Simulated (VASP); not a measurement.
# Gd (Im-3m) in VASP: notebook, part 2 of 2

VASP 6.6.1. The steps go on from the part before.

## Step 4: Single point, r2SCAN, non-collinear spin, typed start, spin-orbit coupling

Contents of POSCAR:

```
Gd
1.0
   -2.0250000000      2.0250000000      2.0250000000
    2.0250000000     -2.0250000000      2.0250000000
    2.0250000000      2.0250000000     -2.0250000000
Gd
1
Direct
    0.0000000000      0.0000000000      0.0000000000
```

Contents of INCAR.step1:

```
SYSTEM = Gd
PREC = Accurate ; ENCUT = 520
ISMEAR = -1 ; SIGMA = 0.05
LREAL = .FALSE. ; LASPH = .TRUE.
NELM = 150 ; MAGMOM = 4.95 4.95 0
LSORBIT = .TRUE. ; GGA_COMPAT = .FALSE.
LMAXMIX = 6 ; NBANDS = 29
GGA = PE ; ALGO = Normal
EDIFF = 1E-4 ; LWAVE = .TRUE.
LCHARG = .FALSE.
```

Contents of INCAR.step2:

```
SYSTEM = Gd
PREC = Accurate ; ENCUT = 520
EDIFF = 1E-7 ; ISMEAR = -1
SIGMA = 0.05 ; LREAL = .FALSE.
LASPH = .TRUE. ; NELM = 150
ALGO = Normal ; ISIF = 2
LWAVE = .FALSE. ; LCHARG = .TRUE.
MAGMOM = 4.95 4.95 0 ; LORBIT = 11
LSORBIT = .TRUE. ; GGA_COMPAT = .FALSE.
LORBMOM = .TRUE. ; LMAXMIX = 6
METAGGA = R2SCAN ; LMIXTAU = .TRUE.
LVHAR = .TRUE. ; NBANDS = 29
ISTART = 1
```

Contents of KPOINTS:

```
Automatic mesh
0
G
  9 9 9
  0 0 0
```

Potentials or basis: VASP PAW PBE potentials, release 64 (Gd).

On the command line:

```bash
$ cat potpaw_PBE.64/Gd/POTCAR > POTCAR
$ cp INCAR.step1 INCAR
$ mpirun -np 1 vasp_ncl > vasp.out
$ cp INCAR.step2 INCAR
$ mpirun -np 1 vasp_ncl > vasp.out
```

OUTCAR:

```text
SYSTEM = Gd
   PREC = Accurate
   ENCUT = 520
   EDIFF = 1E-7
   ISMEAR = -1
   LREAL = .FALSE.
   LASPH = .TRUE.
   NELM = 150
   ISIF = 2
   LORBIT = 11
   LSORBIT = .TRUE.
   METAGGA = R2SCAN
   ISTART = 1

 ion  position               nearest neighbor table
   1  0.000  0.000  0.000-

  LATTYP: Found a body centered cubic cell.
 ALAT       =     4.0500000000

  Lattice vectors:

 A1 = (  -2.0250000000,   2.0250000000,   2.0250000000)
 A2 = (   2.0250000000,  -2.0250000000,   2.0250000000)
 A3 = (   2.0250000000,   2.0250000000,  -2.0250000000)

Analysis of symmetry for initial positions (statically):
=====================================================================
 Subroutine PRICEL returns:
 Original cell was already a primitive cell.

 Routine SETGRP: Setting up the symmetry group for a
 body centered cubic supercell.

 Subroutine GETGRP returns: Found 48 space group operations
 (whereof 48 operations were pure point group operations)
 out of a pool of 48 trial point group operations.

The static configuration has the point symmetry O_h .

Analysis of symmetry for dynamics (positions and initial velocities):
=====================================================================
 Subroutine PRICEL returns:
 Original cell was already a primitive cell.

 Routine SETGRP: Setting up the symmetry group for a
 body centered cubic supercell.

 Subroutine GETGRP returns: Found 48 space group operations
 (whereof 48 operations were pure point group operations)
 out of a pool of 48 trial point group operations.

The dynamic configuration has the point symmetry O_h .

Analysis of structural, dynamic, and magnetic symmetry:
=====================================================================
 Subroutine PRICEL returns:
 Original cell was already a primitive cell.

 Routine SETGRP: Setting up the symmetry group for a
 body centered cubic supercell.

 Subroutine GETGRP returns: Found  4 space group operations
 (whereof  4 operations were pure point group operations)
 out of a pool of 48 trial point group operations.

The overall configuration has the point symmetry C_2h.

 Subroutine INISYM returns: Found  4 space group operations
 (whereof  4 operations are pure point group operations),
 and found     1 'primitive' translations

----------------------------------------------------------------------------------------

                                     Primitive cell

  volume of cell :      33.2151

  direct lattice vectors                    reciprocal lattice vectors
    -2.025000000  2.025000000  2.025000000     0.000000000  0.246913580  0.246913580
     2.025000000 -2.025000000  2.025000000     0.246913580  0.000000000  0.246913580
     2.025000000  2.025000000 -2.025000000     0.246913580  0.246913580  0.000000000

  length of vectors
     3.507402885  3.507402885  3.507402885     0.349188534  0.349188534  0.349188534

  position of ions in fractional coordinates (direct lattice)
     0.000000000  0.000000000  0.000000000

  ion indices of the primitive-cell ions
[... 101 lines left out ...]
   AEXX    =    0.0000 exact exchange contribution
   IVDW    =     0    specifies the selected vdW correction
   LEPSILON=     F    determine dielectric tensor
   LRPA    =     F    only Hartree local field effects (RPA)
  energy-cutoff  :      520.00
  volume of cell :       33.22
 maximum number of plane-waves:      1870
 NGX is ok and might be reduce to    28

 number of electron      18.0000009 magnetization       5.6149800      5.6149800      0.0000000

 number of electron      18.0000009 magnetization       5.6149192      5.6149192     -0.0000000

 Free energy of the ion-electron system (eV)
  ---------------------------------------------------
  ext. energy  EPLUGINS =         0.00000000
  ---------------------------------------------------
  free energy    TOTEN  =       -41.53060491 eV

  energy without entropy =      -41.51554607  energy(sigma->0) =      -41.52307549

 E-fermi :   2.9313     XC(G=0): -10.6409

 val. band max:        2.9291120020   @ k =   0.2222   0.2222   0.1111
 cond. band min:       2.9505873760   @ k =  -0.4444   0.4444   0.1111
 fundamental gap:      0.0214753740
 Fermi energy:         2.9313243088

 k-point     1 :       0.0000    0.0000    0.0000
  band No.  band energies     occupation
      1     -44.2634      1.00000
      2     -40.3379      1.00000
      3     -22.8475      1.00000
      4     -21.9745      1.00000
      5     -19.2334      1.00000
      6     -17.7917      1.00000
[... 757 lines left out ...]
     28       5.4854      0.00000
     29       5.5370      0.00000

 [... further k-points ...]

------------------------ aborting loop because EDIFF is reached ----------------------------------------

  FORCE on cell =-STRESS in cart. coord.  units (eV):
  Direction    XX          YY          ZZ          XY          YZ          ZX
  --------------------------------------------------------------------------------------
  -------------------------------------------------------------------------------------
  Total        0.0286892      0.0286892      0.0315056     -0.0005217     -0.0000002      0.0000003
  in kB        1.3838633      1.3838633      1.5197200     -0.0251635     -0.0000107      0.0000129
  external PRESSURE =       1.4291489 kB  Pullay stress =       0.0000000 kB

 VOLUME and BASIS-vectors are now :
 -----------------------------------------------------------------------------
  energy-cutoff  :      520.00
  volume of cell :       33.22
      direct lattice vectors                 reciprocal lattice vectors
    -2.025000000  2.025000000  2.025000000     0.000000000  0.246913580  0.246913580
     2.025000000 -2.025000000  2.025000000     0.246913580  0.000000000  0.246913580
     2.025000000  2.025000000 -2.025000000     0.246913580  0.246913580  0.000000000

 POSITION                                       TOTAL-FORCE (eV/Angst)
 -----------------------------------------------------------------------------------
      0.00000      0.00000      0.00000        -0.000000      0.000000     -0.000000
 -----------------------------------------------------------------------------------
    total drift:                                0.000000      0.000000      0.000000

  FREE ENERGIE OF THE ION-ELECTRON SYSTEM (eV)
  ---------------------------------------------------
  free  energy   TOTEN  =       -41.5306049088 eV

  energy  without entropy=      -41.5155460746  energy(sigma->0) =      -41.52307549

 orbital moment (x)

 # of ion     p       d       f       tot
 ------------------------------------------------
  1        -0.010  -0.016   0.008  -0.019
 ------------------------------------------------
           -0.010  -0.016   0.008  -0.019

 orbital moment (y)

 # of ion     p       d       f       tot
 ------------------------------------------------
  1        -0.010  -0.016   0.008  -0.019
 ------------------------------------------------
           -0.010  -0.016   0.008  -0.019

 orbital moment (z)

 # of ion     p       d       f       tot
 ------------------------------------------------
  1         0.000   0.000   0.000   0.000
 ------------------------------------------------
            0.000   0.000   0.000   0.000

 Spin-Orbit-Coupling matrix elements

 Ion:    1  E_soc:     -1.1515364
 l=   1
     0.0000000    -0.1576181    -0.1580839
    -0.1576181     0.0000000    -0.1576181
    -0.1580839    -0.1576181     0.0000000
 l=   2
     0.0000000    -0.0002809     0.0000000    -0.0002809    -0.0018290
    -0.0002809     0.0000000    -0.0014872    -0.0001294    -0.0004993
     0.0000000    -0.0014872     0.0000000    -0.0014872     0.0000000
    -0.0002809    -0.0001294    -0.0014872     0.0000000    -0.0004993
    -0.0018290    -0.0004993     0.0000000    -0.0004993     0.0000000
 l=   3
     0.0000000    -0.0026571     0.0000000     0.0000000     0.0000000    -0.0026641    -0.0297845
    -0.0026571     0.0000000    -0.0043907     0.0000000    -0.0043907    -0.0132587    -0.0026571
     0.0000000    -0.0043907     0.0000000    -0.0106211    -0.0033359    -0.0044549     0.0000000
     0.0000000     0.0000000    -0.0106211     0.0000000    -0.0106211     0.0000000     0.0000000
     0.0000000    -0.0043907    -0.0033359    -0.0106211     0.0000000    -0.0044549     0.0000000
    -0.0026641    -0.0132587    -0.0044549     0.0000000    -0.0044549     0.0000000    -0.0026641
    -0.0297845    -0.0026571     0.0000000     0.0000000     0.0000000    -0.0026641     0.0000000

 total charge

# of ion       s       p       d       f       tot
--------------------------------------------------
    1        2.073   5.617   0.601   6.927  15.218

 magnetization (x)

# of ion       s       p       d       f       tot
--------------------------------------------------
    1        0.001  -0.064   0.211   4.860   5.008

 magnetization (y)

# of ion       s       p       d       f       tot
--------------------------------------------------
    1        0.001  -0.064   0.211   4.860   5.008

 magnetization (z)

# of ion       s       p       d       f       tot
--------------------------------------------------
    1       -0.000   0.000   0.000   0.000   0.000
```

Run time: 41 min. Hardware: 1 thread of AMD EPYC 9R45 (Zen 5), shared host; peak memory 0.49 GiB.

What came out:

- Free energy: -41.5306 eV
- Pressure: 0.1 GPa
- Net moment: 7.94 μB per cell
- Valence electrons inside the program's atomic spheres: Gd 15.22

Moments on the atoms (μB; x, y, z):
```
Gd  5.01 5.01 0.00
```

Caveat: the PAW data sets were made with another functional, which shifts forces and pressure a little; semilocal functionals describe open f shells poorly, which spoils levels, moments and volumes. The state reached can hang on the start; a lower one may exist.

## Step 5: The runs side by side

| level | spin | fixed moment (μB) | k mesh | pressure (GPa) | moment (μB) |
| --- | --- | --- | --- | --- | --- |
| PBE | collinear, ferromagnetic start | 14.0 | 8 × 8 × 8 | 9.9 | 14.00 |
| r2SCAN | collinear, ferromagnetic start | - | 9 × 9 × 9 | 0.3 | 7.97 |
| r2SCAN | non-collinear, typed start, SOC | - | 9 × 9 × 9 | 0.1 | 7.94 |

Alike in all rows: task single point; potentials or basis VASP PAW PBE potentials, release 64 (Gd); cell as given; cutoff (eV) 520; smearing fermi-dirac 0.05 eV.

The pressure there spans 0.1 GPa (r2SCAN) to 9.9 GPa (PBE); a positive pressure means that this level wants a larger cell, a negative one a smaller.

Caveats: semilocal functionals describe open f shells poorly, which spoils levels, moments and volumes; spin-orbit coupling is left out, which moves the levels of the heavy elements (at least some runs); the PAW data sets were made with another functional, which shifts forces and pressure a little (at least some runs); the cell stands under pressure (at least some runs); the total moment is fixed, so each spin has its own Fermi level and the state may be an excited one (at least some runs).

Total energies depend on the potentials used, so only differences within one code and one set of settings carry meaning.
